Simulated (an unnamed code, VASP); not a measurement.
## InAs: VASP beside the unnamed code

```xyz
2
Lattice="1.5225 3.8062 3.8062 3.8062 1.5225 3.8062 3.8062 3.8062 1.5225" Properties=species:S:1:pos:R:3 pbc="T T T"
In    4.5674    4.5674    4.5674
As    0.0000    0.0000    0.0000
```

Alike in both runs: task single point; functional r2SCAN; k mesh 16 × 16 × 16; occupations gaussian, width 0.15 eV; no spin polarisation.

|  | VASP | unnamed code |
| --- | --- | --- |
| version | VASP 6.6.1 | unnamed code |
| potentials or method | VASP PAW PBE potentials, release 64 (In_d, As) | scalar-relativistic, plane waves, PAW |
| plane-wave cutoff (eV) | 520 | 500 |
| valence electrons in the cell | 18 | 28 |

|  | VASP | unnamed code | unnamed code less VASP |
| --- | --- | --- | --- |
| gap on the k mesh at the Fermi level (eV) | none | none | - |
| pressure (GPa) | -2.7 | -2.7 | +0.01 |
| traceless stress, the component that is largest in VASP (GPa) | -0.19 | -0.19 | -0.006 |

VASP's potentials were made for PBE, not for r2SCAN. A gap of «none» marks a metal or a gap that the smearing closes. VASP's potentials hold 18 valence electrons a cell and the unnamed code's 28, so a difference there can come from the potentials and not from the codes.
